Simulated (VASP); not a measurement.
**Si3C: single point with PBE**

The system is Si3C.

```xyz
4
Lattice="2.7505 0.0000 0.0000 0.0000 2.7505 0.0000 0.0000 0.0000 6.1513" Properties=species:S:1:pos:R:3 pbc="T T T"
Si    0.0000    0.0000    0.0000
Si    1.3753    1.3753    1.8994
Si    1.3753    1.3753    4.2519
C     0.0000    0.0000    3.0757
```

```
Program             : VASP 6.6.1
Task                : single point
Functional          : PBE
Potentials or basis : VASP PAW PBE potentials, release 64 (Si, C)
Cutoff              : 520 eV
k mesh              : 18 × 18 × 8
Occupations         : gaussian, width 0.1 eV
Spin                : no spin polarisation
```

* Pressure: 0.0 GPa
* Band gap on the k mesh: zero (bands 8 and 9 overlap by 6.06 eV)

Forces on the atoms (eV/Å):
```
Si   0.000  0.000  0.000
Si   0.000  0.000  0.002
Si   0.000  0.000 -0.002
C    0.000  0.000  0.000
```

Stress tensor (GPa, compression positive):
```
 0.04  0.00  0.00
 0.00  0.04  0.00
 0.00  0.00 -0.06
```

Levels at points of the mesh, in eV from the Fermi level:
```tsv
k point	band 5	band 6	band 7	band 8	band 9	band 10	band 11	band 12
(0.00, 0.00, 0.00)	-1.38	-1.38	-0.64	1.61	4.04	4.37	4.37	5.83
(0.50, 0.00, 0.00)	-7.24	-6.59	0.62	0.72	3.39	3.57	3.92	5.78
(0.50, 0.50, 0.00)	-3.37	-3.37	-3.34	-3.34	-2.31	-2.31	-2.01	-1.64
(0.00, 0.00, 0.50)	-1.34	-1.34	1.36	3.48	3.58	3.58	4.97	5.01
(0.50, 0.00, 0.50)	-3.88	-3.25	-3.20	-1.55	0.63	5.80	6.28	6.65
(0.50, 0.50, 0.50)	-4.78	-4.76	-4.76	-3.71	-0.57	1.12	1.24	1.25
```

It took 57 s on 1 thread of Intel(R) Xeon(R) 6975P-C (Granite Rapids) (shared host), peak memory 0.27 GiB.
